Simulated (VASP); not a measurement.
**Na: single point with PBE**

The system is Na.

```
Na
1.0
     3.79195    0.00000    0.00000
    -1.89597    3.28392    0.00000
     0.00000    0.00000    6.19476
Na
2
Direct
  0.33333 0.66667 0.25000
  0.66667 0.33333 0.75000
```

This isn't the form of Na at room conditions, which is bcc.

| Property | Result |
| --- | --- |
| Program | VASP 6.6.1 |
| Task | single point |
| Functional | PBE |
| Potentials or basis | VASP PAW PBE potentials, release 64 (Na_pv) |
| Cutoff | 520 eV |
| k mesh | 13 × 13 × 7 |
| Occupations | fermi-dirac, width 0.05 eV |
| Spin | no spin polarisation |

The pressure is -0.3 GPa and the band gap on the k mesh is zero (bands 7 and 8 overlap by 3.30 eV).

Stress tensor (GPa, compression positive):
```
-0.32  0.00  0.00
 0.00 -0.32  0.00
 0.00  0.00 -0.21
```

Levels at points of the mesh, in eV from the Fermi level:
```tsv
k point	band 5	band 6	band 7	band 8	band 9	band 10
(0.00, 0.00, 0.00)	-24.92	-24.92	-3.19	0.56	0.92	9.77
```

Wall time 57 s on 1 thread of Oxide Virtual Turin-like Processor, with other jobs on the host, peak memory 0.18 GiB.
